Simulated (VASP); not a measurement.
# SiHC (Cm) in VASP: further runs

The runs below take SiHC through single point, relaxation of cell and atoms, with PBE.

Program: VASP 6.6.1. These are calculated values, not measurements. Logs are shortened: lines on timing, memory, paths and dates and some standing lists are left out, and cuts for length are marked.

### Step 1. The cell of the first run

The structure is monoclinic, space group Cm (No. 8). The conventional cell has a = 6.045 Å, b = 3.158 Å, c = 5.462 Å, α = 90.00°, β = 103.18°, γ = 90.00°. Si (site symmetry m) has 4 C at 1.93 to 2.07 Å and 2 H at 2.01 to 2.19 Å within 2.6 Å. Within 2.0 Å of Si (site symmetry m) lie 1 H at 1.48 Å and 3 C at 1.90 to 1.91 Å. Within 1.5 Å of H (site symmetry m) lie 1 C at 1.11 Å. H (site symmetry m) has 1 Si at 1.48 Å within 2.0 Å. Within 2.5 Å of C (site symmetry m) lie 4 Si at 1.91 to 2.07 Å and 3 H at 2.42 to 2.44 Å. C (site symmetry m) has 1 H at 1.11 Å within 1.5 Å.

### Step 2. Single point, PBE

Contents of INCAR:

```
SYSTEM = SiHC
ALGO     = Normal         ! electronic algorithm
EDIFF    = 1E-7           ! SCF threshold, eV
ENCUT    = 520            ! plane-wave cutoff, eV
GGA      = PE             ! functional
ISIF     = 2              ! what is computed and relaxed
ISMEAR   = 0              ! smearing method
LASPH    = .TRUE.         ! aspherical terms in the spheres
LCHARG   = .TRUE.         ! write CHGCAR
LELF     = .TRUE.         ! ELF
LREAL    = .FALSE.        ! projectors in reciprocal space
LVHAR    = .TRUE.       
LWAVE    = .FALSE.        ! write WAVECAR
NBANDS   = 18             ! bands
NELM     = 80             ! most SCF steps
PREC     = Accurate       ! precision mode
SIGMA    = 0.02           ! smearing width, eV
```

Contents of KPOINTS:

```
k-points
0
G
  10 10 6
  0 0 0
```

Contents of POSCAR:

```
SiHC
1.0
    3.0223898760     -1.5790183979     -0.0008454148
    3.0223898760      1.5790183979     -0.0008454148
   -1.2439601259      0.0000000000      5.3187027234
Si H C
2 2 2
Direct
    0.0590693753      0.0590693753      0.1255774745
    0.7183116647      0.7183116647      0.6796490988
    0.3583751582      0.3583751582      0.4394321081
    0.9699287515      0.9699287515      0.7473157540
    0.7072168629      0.7072168629      0.0257923802
    0.1871005528      0.1871005528      0.4822331845
```

Potentials or basis: VASP PAW PBE potentials, release 64 (Si, H, C).

Started as:

```console
cat potpaw_PBE.64/Si/POTCAR potpaw_PBE.64/H/POTCAR potpaw_PBE.64/C/POTCAR > POTCAR
mpirun -np 1 vasp_std > vasp.out
```

OUTCAR:

```text
SYSTEM = SiHC
   EDIFF = 1E-7
   ENCUT = 520
   GGA = PE
   ISIF = 2
   ISMEAR = 0
   LASPH = .TRUE.
   LREAL = .FALSE.
   NELM = 80
   PREC = Accurate

 ion  position               nearest neighbor table
   1  0.059  0.059  0.126-   6 1.93   5 1.95   5 1.95   4 2.01   5 2.07   2 2.81
   2  0.718  0.718  0.680-   4 1.48   6 1.90   6 1.90   5 1.91   1 2.81
   3  0.358  0.358  0.439-   6 1.11
   4  0.970  0.970  0.747-   2 1.48   1 2.01
   5  0.707  0.707  0.026-   2 1.91   1 1.95   1 1.95   1 2.07
   6  0.187  0.187  0.482-   3 1.11   2 1.90   2 1.90   1 1.93

  LATTYP: Found a base centered monoclinic cell.
 ALAT       =     6.0447799885
 B/A-ratio  =     0.5224403207
 C/A-ratio  =     0.9036287890
 COS(beta)  =    -0.2280105679

  Lattice vectors:

 A1 = (   3.0223898760,  -1.5790183979,  -0.0008454148)
 A2 = (   3.0223898760,   1.5790183979,  -0.0008454148)
 A3 = (  -1.2439601259,   0.0000000000,   5.3187027234)

Analysis of symmetry for initial positions (statically):
=====================================================================
 Subroutine PRICEL returns:
 Original cell was already a primitive cell.

 Routine SETGRP: Setting up the symmetry group for a
 base centered monoclinic supercell.

 Subroutine GETGRP returns: Found  2 space group operations
 (whereof  2 operations were pure point group operations)
 out of a pool of  4 trial point group operations.

The static configuration has the point symmetry C_1h.

Analysis of symmetry for dynamics (positions and initial velocities):
=====================================================================
 Subroutine PRICEL returns:
 Original cell was already a primitive cell.

 Routine SETGRP: Setting up the symmetry group for a
 base centered monoclinic supercell.

 Subroutine GETGRP returns: Found  2 space group operations
 (whereof  2 operations were pure point group operations)
 out of a pool of  4 trial point group operations.

The dynamic configuration has the point symmetry C_1h.

 Subroutine INISYM returns: Found  2 space group operations
 (whereof  2 operations are pure point group operations),
 and found     1 'primitive' translations

----------------------------------------------------------------------------------------

                                     Primitive cell
[... 100 lines left out ...]
   LREAL  =      F    real-space projection
   EDIFFG = 0.1E-05   stopping-criterion for IOM
   NSW    =      0    number of steps for IOM
   IBRION =     -1    ionic relax: 0-MD 1-quasi-New 2-CG
   NFREE  =      0    steps in history (QN), initial steepest desc. (CG)
   ISIF   =      2    stress and relaxation
   ISYM   =      2    0-nonsym 1-usesym 2-fastsym
   POTIM  = 0.5000    time-step for ionic-motion
   TEBEG  =    0.0;   TEEND  =   0.0 temperature during run
   PSTRESS=    0.0 pullay stress
   NELECT =      18.0000    total number of electrons
   NUPDOWN=      -1.0000    fix difference up-down
   EMIN   =  10.00;   EMAX   =-10.00  energy-range for DOS
   EFERMI =   0.00;   METHOD = LEGACY
   ISMEAR =     0;   SIGMA  =   0.02  broadening in eV -4-tet -1-fermi 0-gaus
   EFERMI_NEDOS =   21; number of points for ismear=-14 and -15
   IALGO  =     38    algorithm
   IMIX   =      4    mixing-type and parameters
     AMIX     =   0.40;   BMIX     =  1.00
     AMIX_MAG =   1.60;   BMIX_MAG =  1.00
  volume/ion in A,a.u.               =       8.46        57.09
  Fermi-wavevector in a.u.,A,eV,Ry     =   1.158735  2.189691 18.268081  1.342666
  Thomas-Fermi vector in A             =   2.295334
   LORBIT       =      0    0 simple, 1 ext, 2 COOP (PROOUT), +10 PAW based schemes
   GGA     = PE    functional components
   LHFCALC =     F    Hartree Fock is set to
   AEXX    =    0.0000 exact exchange contribution
   IVDW    =     0    specifies the selected vdW correction
   LEPSILON=     F    determine dielectric tensor
   LRPA    =     F    only Hartree local field effects (RPA)
 non-spin polarized calculation
 Gauss-broadening in eV      SIGMA  =   0.02
  energy-cutoff  :      520.00
  volume of cell :       50.76
 maximum number of plane-waves:      1382
 NGX is ok and might be reduce to    28
   NGX = 13   NGY = 13   NGZ = 21

 number of electron      18.0000000 magnetization

 Free energy of the ion-electron system (eV)
  ---------------------------------------------------
  ext. energy  EPLUGINS =         0.00000000
  ---------------------------------------------------
  free energy    TOTEN  =       -34.81658514 eV

  energy without entropy =      -34.81658514  energy(sigma->0) =      -34.81658514

 E-fermi :   6.7055     XC(G=0): -10.9105

 val. band max:        6.5481324619   @ k =   0.1000   0.1000   0.1667
 cond. band min:       8.7613104472   @ k =   0.5000   0.0000   0.5000
 fundamental gap:      2.2131779854
 Fermi energy:         6.7055021386

 k-point     1 :       0.0000    0.0000    0.0000
  band No.  band energies     occupation
      1      -8.5426      2.00000
      2      -5.2676      2.00000
      3      -2.6383      2.00000
      4       3.7252      2.00000
      5       4.7772      2.00000
      6       4.8941      2.00000
[... 481 lines left out ...]
      5       1.5052      2.00000
      6       2.9912      2.00000
[... 10 lines left out ...]
     17      17.8234      0.00000
     18      18.4800      0.00000

 [... further k-points ...]

------------------------ aborting loop because EDIFF is reached ----------------------------------------

  FORCE on cell =-STRESS in cart. coord.  units (eV):
  Direction    XX          YY          ZZ          XY          YZ          ZX
  --------------------------------------------------------------------------------------
  -------------------------------------------------------------------------------------
  Total       -0.0210443     -0.0192651     -0.0240625      0.0000000      0.0000000     -0.0032401
  in kB       -0.6642018     -0.6080469     -0.7594633      0.0000000      0.0000000     -0.1022629
  external PRESSURE =      -0.6772373 kB  Pullay stress =       0.0000000 kB

 VOLUME and BASIS-vectors are now :
 -----------------------------------------------------------------------------
  energy-cutoff  :      520.00
  volume of cell :       50.76
      direct lattice vectors                 reciprocal lattice vectors
     3.022389876 -1.579018398 -0.000845415     0.165442823 -0.316652422  0.038694450
     3.022389876  1.579018398 -0.000845415     0.165442823  0.316652422  0.038694450
    -1.243960126  0.000000000  5.318702723     0.000052595  0.000000000  0.188028073

 POSITION                                       TOTAL-FORCE (eV/Angst)
 -----------------------------------------------------------------------------------
      0.20085      0.00000      0.66781        -0.002654      0.000000      0.001770
      3.49658      0.00000      3.61364         0.021490      0.000000     -0.001931
      1.61966      0.00000      2.33660         0.032417      0.000000     -0.005057
      4.93337      0.00000      3.97311        -0.010034      0.000000     -0.002174
      4.24289      0.00000      0.13599        -0.002292      0.000000     -0.006973
      0.53110      0.00000      2.56454        -0.038927      0.000000      0.014365
 -----------------------------------------------------------------------------------
    total drift:                               -0.000129      0.000000      0.000161

  FREE ENERGIE OF THE ION-ELECTRON SYSTEM (eV)
  ---------------------------------------------------
  free  energy   TOTEN  =       -34.8165851354 eV

  energy  without entropy=      -34.8165851354  energy(sigma->0) =      -34.81658514
```

OSZICAR:

```text
N       E                     dE             d eps       ncg     rms          rms(c)
DAV:   1     0.269969612805E+02    0.26997E+02   -0.78196E+03  6192   0.877E+02
DAV:   2    -0.354697395771E+02   -0.62467E+02   -0.58898E+02  8142   0.157E+02
DAV:   3    -0.383451039275E+02   -0.28754E+01   -0.28548E+01  7926   0.311E+01
DAV:   4    -0.383678052222E+02   -0.22701E-01   -0.22688E-01  8176   0.327E+00
DAV:   5    -0.383680069033E+02   -0.20168E-03   -0.20167E-03  7818   0.298E-01    0.121E+01
DAV:   6    -0.349740090806E+02    0.33940E+01   -0.65722E+00  7490   0.145E+01    0.556E+00
DAV:   7    -0.348513799582E+02    0.12263E+00   -0.10350E+00  7736   0.587E+00    0.262E+00
DAV:   8    -0.348164871578E+02    0.34893E-01   -0.97432E-02  7068   0.210E+00    0.622E-01
DAV:   9    -0.348161466523E+02    0.34051E-03   -0.13072E-02  7876   0.771E-01    0.225E-01
DAV:  10    -0.348164631702E+02   -0.31652E-03   -0.15369E-03  7794   0.248E-01    0.106E-01
DAV:  11    -0.348165807281E+02   -0.11756E-03   -0.33311E-04  7268   0.112E-01    0.237E-02
DAV:  12    -0.348165823197E+02   -0.15916E-05   -0.31268E-05  7704   0.371E-02    0.119E-02
DAV:  13    -0.348165847715E+02   -0.24517E-05   -0.43271E-06  7264   0.133E-02    0.267E-03
DAV:  14    -0.348165850951E+02   -0.32370E-06   -0.40686E-07  7966   0.463E-03    0.137E-03
DAV:  15    -0.348165851354E+02   -0.40226E-07   -0.55672E-08  3980   0.160E-03
   1 F= -.34816585E+02 E0= -.34816585E+02  d E =-.486232E-31
```

stdout:

```text
POSCAR found type information on POSCAR SiH C
 POSCAR found :  3 types and       6 ions
 scaLAPACK will be used
 LDA part: xc-table for (Slater+PW92), standard interpolation
 POSCAR, INCAR and KPOINTS ok, starting setup
 FFT: planning ... GRIDC
 FFT: planning ... GRID_SOFT
 FFT: planning ... GRID
 WAVECAR not read
 entering main loop
```

Run time: 1.9 min. Hardware: 1 thread of Intel Xeon Platinum 8488C (Sapphire Rapids), shared host; peak memory 0.27 GiB.

What came out:

```yaml
Free_energy: -34.8166 eV
Pressure: -0.1 GPa
Largest_force: 0.041 eV/Å
Band_gap_on_the_k_mesh: 2.21 eV, indirect (least direct gap 3.25 eV)
```

Forces in eV/Å, atoms in the order of the input:
```
Si  -0.003  0.000  0.002
Si   0.021  0.000 -0.002
H    0.032  0.000 -0.005
H   -0.010  0.000 -0.002
C   -0.002  0.000 -0.007
C   -0.039  0.000  0.014
```

A k mesh can miss the band edges.

### Step 3. Single point, PBE

Contents of INCAR:

```
SYSTEM = SiHC
  ALGO = Normal
  EDIFF = 1E-7
  ENCUT = 520
  GGA = PE
  ISIF = 2
  ISMEAR = 0
  LASPH = .True.
  LCHARG = .False.
  LREAL = .False.
  LWAVE = .False.
  NBANDS = 18
  NELM = 80
  PREC = Accurate
  SIGMA = 0.2
```

Contents of KPOINTS:

```
k-points
0
Gamma
  12 12 4
  0 0 0
```

Contents of POSCAR:

```
SiHC
1.0
    3.1583668286      0.0002855416     -0.0003430830
   -1.5794162057      3.0030460208     -0.3344757996
    0.0006606692     -0.6456374225      5.4228425001
Si H C
2 2 2
Direct
    0.5589816086      0.6179640055      0.1255779217
    0.2183626507      0.9367203091      0.6796477599
    0.8584283716      0.2168707209      0.4393531823
    0.4699718016      0.4399253300      0.7474098370
    0.2071444658     -0.0856997898      0.0258246301
   -0.3128888982     -0.1257805756      0.4821866691
```

Potentials or basis: VASP PAW PBE potentials, release 64 (Si, H, C).

Started as:

```console
cat potpaw_PBE.64/Si/POTCAR potpaw_PBE.64/H/POTCAR potpaw_PBE.64/C/POTCAR > POTCAR
mpirun -np 1 vasp_std > vasp.out
```

Run time: 2.3 min. Hardware: 1 thread of Intel Xeon Platinum 8488C (Sapphire Rapids), shared host; peak memory 0.35 GiB.

The run converged. Its results:

```yaml
Free_energy: -34.8164 eV
Pressure: 0.0 GPa
Largest_force: 0.042 eV/Å
Band_gap_on_the_k_mesh: 2.19 eV, indirect (least direct gap 3.25 eV)
```

Forces on the atoms (eV/Å):
```
Si   0.000 -0.002  0.004
Si   0.000  0.017 -0.006
H    0.000  0.029 -0.011
H    0.000 -0.008 -0.004
C    0.000 -0.004 -0.009
C    0.000 -0.033  0.026
```

Stress tensor (GPa, compression positive):
```
-0.10  0.00  0.00
 0.00 -0.03 -0.09
 0.00 -0.09 -0.02
```

Levels at points of the mesh, in eV from the valence-band top:
```tsv
k point	band 6	band 7	band 8	band 9	band 10	band 11	band 12	band 13
(0.00, 0.00, 0.00)	-1.68	-1.38	-0.64	-0.25	3.00	4.12	5.39	5.83
(0.50, 0.00, 0.00)	-4.56	-3.35	-2.70	-1.73	2.44	4.91	5.54	7.33
(0.00, 0.50, 0.00)	-4.00	-2.85	-1.29	-0.95	3.09	4.44	6.23	6.31
(0.50, 0.50, 0.00)	-4.56	-3.35	-2.70	-1.73	2.44	4.91	5.54	7.33
(0.00, 0.00, 0.50)	-1.60	-1.48	-0.77	-0.17	3.42	4.31	5.62	6.08
(0.50, 0.00, 0.50)	-3.35	-2.77	-2.34	-1.68	2.19	3.04	4.78	5.62
(0.00, 0.50, 0.50)	-3.59	-2.18	-1.94	-1.26	3.41	4.43	6.28	7.62
(0.50, 0.50, 0.50)	-3.35	-2.77	-2.34	-1.68	2.19	3.04	4.78	5.62
```

A k mesh can miss the band edges. A hybrid or GW would open this gap; PBE tends to underestimate it.

### Step 4. Relaxation of cell and atoms, PBE

Contents of INCAR:

```
SYSTEM = SiHC
PREC = Accurate
ENCUT = 600
EDIFF = 1E-6
ISMEAR = 0
SIGMA = 0.02
LREAL = .False.
LASPH = .True.
NELM = 60
ALGO = Normal
ISIF = 3
LWAVE = .False.
LCHARG = .False.
GGA = PE
IBRION = 2
NSW = 100
EDIFFG = -0.01
```

Contents of KPOINTS:

```
Automatic mesh
0
Gamma
  10 10 6
  0 0 0
```

Contents of POSCAR:

```
SiHC
1.0
    3.0217762682     -1.5791834301      0.0000000000
    3.0217762682      1.5791834301      0.0000000000
   -1.2422200439      0.0000000000      5.3179844171
Si H C
2 2 2
Direct
    0.0589823970      0.0589823970      0.1255779217
    0.7183605488      0.7183605488      0.6796477599
    0.3584357547      0.3584357547      0.4393531823
    0.9699630592      0.9699630592      0.7474098370
    0.7071504993      0.7071504993      0.0258246301
    0.1871101064      0.1871101064      0.4821866691
```

Started as:

```console
cat potpaw_PBE.64/Si/POTCAR potpaw_PBE.64/H/POTCAR potpaw_PBE.64/C/POTCAR > POTCAR
mpirun -np 1 vasp_std > vasp.out
```

Wall time 5.2 min (1 thread of Intel Xeon Platinum 8375C at 2.90GHz (Ice Lake), shared host); peak memory 0.27 GiB.

Results (log left out):

```
Free energy                            : -34.8207 eV
Relaxed volume                         : 8.45 Å³/atom
Relaxed cell                           : a = 3.409 Å, b = 3.409 Å, c = 5.461 Å, α = 101.64°, β = 101.64°, γ = 55.18°
Space group after relaxing (to 0.05 Å) : Cm (No. 8)
Energy gained by relaxing              : 0.0 meV/atom
Ionic steps                            : 5
Pressure after relaxing                : 0.0 GPa
Largest force after relaxing           : 0.008 eV/Å
Band gap on the k mesh                 : 2.22 eV, indirect (least direct gap 3.25 eV)
```

Forces on the atoms (eV/Å):
```
Si  -0.002  0.000  0.001
Si  -0.003  0.000  0.000
H    0.001  0.000  0.000
H    0.008  0.000 -0.001
C   -0.002  0.000 -0.001
C   -0.001  0.000  0.000
```

Final structure:
```yaml
crystal:
  lattice:
    - [3.02099, -1.57877, -0.00041]
    - [3.02099, 1.57877, -0.00041]
    - [-1.24261, 0.00000, 5.31725]
  atoms:
    - { symbol: Si, position: [0.05897, 0.05897, 0.12562] }
    - { symbol: Si, position: [0.71845, 0.71845, 0.67963] }
    - { symbol: H, position: [0.35850, 0.35850, 0.43932] }
    - { symbol: H, position: [0.96993, 0.96993, 0.74737] }
    - { symbol: C, position: [0.70712, 0.70712, 0.02575] }
    - { symbol: C, position: [0.18703, 0.18703, 0.48230] }
```

Levels at points of the mesh, in eV from the valence-band top:
```csv
k point,band 7,band 8,band 9,band 10,band 11,band 12
"(0.00, 0.00, 0.00)",-1.35,-0.62,-0.22,3.03,4.15,5.42
"(0.50, 0.00, 0.00)",-3.33,-2.67,-1.71,2.46,4.94,5.57
"(0.50, 0.50, 0.00)",-2.82,-1.26,-0.92,3.12,4.48,6.26
"(0.00, 0.00, 0.50)",-1.45,-0.74,-0.15,3.45,4.34,5.65
"(0.50, 0.00, 0.50)",-2.74,-2.31,-1.65,2.22,3.07,4.82
"(0.50, 0.50, 0.50)",-2.16,-1.91,-1.23,3.44,4.46,6.31
```

### Step 5. Overview

```csv
task,cell,k mesh,cutoff (eV),smearing,gap on the mesh (eV),pressure (GPa),largest force (eV/Å)
single point,"a = 3.410, b = 3.410, c = 5.462 Å, angles 101.7, 101.7, 55.2°, 6 atoms",10 × 10 × 6,520,gaussian 0.02 eV,2.21,-0.1,0.04
single point,"a = 3.158, b = 3.410, c = 5.461 Å, angles 101.6, 90.0, 117.6°, 6 atoms",12 × 12 × 4,520,gaussian 0.2 eV,2.19,0.0,0.04
relaxation of cell and atoms,"relaxed from a = 3.410, b = 3.410, c = 5.461 Å, angles 101.6, 101.6, 55.2°, 6 atoms",10 × 10 × 6,600,gaussian 0.02 eV,2.22,0.0,0.01
```

Alike in all rows: level PBE; potentials or basis VASP PAW PBE potentials, release 64 (Si, H, C); no spin polarisation.

Absolute energies hang on the potentials; compare differences alone.
